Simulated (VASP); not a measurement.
Wanted: the native input for a VASP 6.6.1 run.

* Task: single point
* Functional: r2SCAN
* Potentials or basis: VASP PAW PBE potentials, release 64 (Be, Li_sv)
* Cutoff: 520 eV
* k mesh: 5 × 5 × 3
* Occupations: gaussian, width 0.1 eV
* Spin: no spin polarisation
* Dipole correction: no
* Further INCAR settings: LREAL = Auto; ALGO = Normal; EDIFF = 1e-06; NBANDS = 32

System: LiBe16 (a cell with a defect).

```xyz
17
Lattice="-2.2900 -3.9664 0.0000 3.4350 -1.9832 0.0000 0.0000 0.0000 7.1769" Properties=species:S:1:pos:R:3 pbc="T T T"
Be   -0.0659   -3.9331   -0.2084
Be    0.0096   -2.6386    1.6530
Be   -0.0744   -3.8234    3.2621
Be    0.1782   -2.7485    5.1881
Be   -1.0872   -1.9467    0.1194
Be    2.2812   -2.6583    1.7823
Be   -1.2344   -1.9394    3.6714
Be    2.1918   -2.8659    5.5436
Be    1.1201   -1.9890   -0.0679
Be    1.1552   -0.6653    1.6345
Be    1.0658   -1.9651    3.3860
Be    0.7029   -0.7164    5.3817
Be   -0.1025    0.0237    0.0117
Be    1.1740   -4.6256    1.7619
Be    0.0905   -0.0513    3.4281
Be    1.6867   -4.7472    5.6360
Li    2.3843   -1.0903    4.7973
```

One way to write it, as run:

POSCAR

```
LiBe16
1.0
   -2.2900000000     -3.9663960000      0.0000000000
    3.4350000000     -1.9831980000      0.0000000000
    0.0000000000      0.0000000000      7.1768600000
Be Li
16 1
Direct
    0.7509073870      0.4814092915     -0.0290374899
    0.4978828977      0.3347065024      0.2303255184
    0.7310739924      0.4657235641      0.4545340163
    0.5002595826      0.3853817887      0.7228992902
    0.4867959112      0.0080272596      0.0166384742
    0.2536122402      0.8331918573      0.2483384098
    0.5014783519     -0.0250432530      0.5115549140
    0.3026345918      0.8398416929      0.7724241521
    0.2538086073      0.4953018081     -0.0094648635
   -0.0003077410      0.3360882891      0.2277516909
    0.2552231835      0.4804204047      0.4717882194
    0.0587239247      0.2437702438      0.7498677695
    0.0067206697     -0.0253690441      0.0016346982
    0.7464918052      0.8394315091      0.2454953838
   -0.0001850432      0.0262152114      0.4776622367
    0.7135006140      0.9666926946      0.7852970519
   -0.0541290081      0.6580301518      0.6684392617
```

INCAR.step1

```
SYSTEM = LiBe16
PREC = Accurate ; ENCUT = 520
ISMEAR = 0 ; SIGMA = 0.1
LREAL = Auto ; LASPH = .TRUE.
NELM = 100 ; NBANDS = 32
GGA = PE ; ALGO = Normal
EDIFF = 1E-4 ; LWAVE = .TRUE.
LCHARG = .FALSE.
```

INCAR.step2

```
SYSTEM = LiBe16
PREC = Accurate ; ENCUT = 520
EDIFF = 1E-6 ; ISMEAR = 0
SIGMA = 0.1 ; LREAL = Auto
LASPH = .TRUE. ; NELM = 100
ALGO = Normal ; ISIF = 2
LWAVE = .FALSE. ; LCHARG = .TRUE.
METAGGA = R2SCAN ; LMIXTAU = .TRUE.
LELF = .TRUE. ; LVHAR = .TRUE.
NBANDS = 32 ; ISTART = 1
```

KPOINTS

```
Automatic mesh
0
G
  5 5 3
  0 0 0
```

Potentials or basis: VASP PAW PBE potentials, release 64 (Be, Li_sv).

Launch:

```bash
$ cat potpaw_PBE.64/Be/POTCAR potpaw_PBE.64/Li_sv/POTCAR > POTCAR
$ cp INCAR.step1 INCAR
$ mpirun -np 1 vasp_std > vasp.out
$ cp INCAR.step2 INCAR
$ mpirun -np 1 vasp_std > vasp.out
```

Results of the run:

```
Largest force          : 0.505 eV/Å
Band gap on the k mesh : zero (an odd number of electrons rules out a gap without spin polarisation)
```

Caveat: the PAW data sets were made with another functional, which shifts forces and pressure a little.

Wall time 17 min on 1 thread of Intel(R) Xeon(R) Platinum 8488C (Sapphire Rapids), on a shared host, peak memory 0.29 GiB.
